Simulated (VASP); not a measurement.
Input of a VASP 6.6.1 run:

File INCAR:

```
PREC = Accurate
ENCUT = 840
EDIFF = 1E-6
ISMEAR = 0
SIGMA = 0.1
LREAL = F
LASPH = T
NELM = 120
ALGO = Normal
ISIF = 2
LWAVE = F
LCHARG = T
GGA = CA
LELF = T
LVHAR = T
NBANDS = 15
GGA_COMPAT = F
```

KPOINTS

```
regular mesh
0
Gamma
  15 15 12
```

POSCAR

```
MgB2
1.0
    2.9637094088      0.0000000000      0.0000000000
   -1.4818547044      2.5666476374      0.0000000000
    0.0000000000      0.0000000000      3.3003234928
Mg B
1 2
Direct
    0.0000000000      0.0000000000      0.0000000000
    0.3333333333      0.6666666667      0.5000000000
    0.6666666667      0.3333333333      0.5000000000
```

Potentials or basis: VASP PAW LDA potentials, release 64 (Mg_sv, B).

Command:

```sh
$ cat potpaw_LDA.64/Mg_sv/POTCAR potpaw_LDA.64/B/POTCAR > POTCAR
$ mpirun -np 1 vasp_std > vasp.out
```

Task: Estimate the pressure.

Result: 17.6 GPa.

Task: What does it give for the band gap on the k mesh?

Result: Zero (bands 8 and 9 overlap by 4.36 eV).

Stress tensor (GPa, compression positive):
```
17.52  0.00  0.00
 0.00 17.52  0.00
 0.00  0.00 17.62
```

Caveat: the cell stands under pressure.

Time and hardware: the LDA single point behind this (3 atoms in its input) took 1.7 min of wall time on one MPI rank of Intel Xeon Platinum 8259CL (Skylake/Cascade Lake). The host was shared with other jobs, which can slow a run.
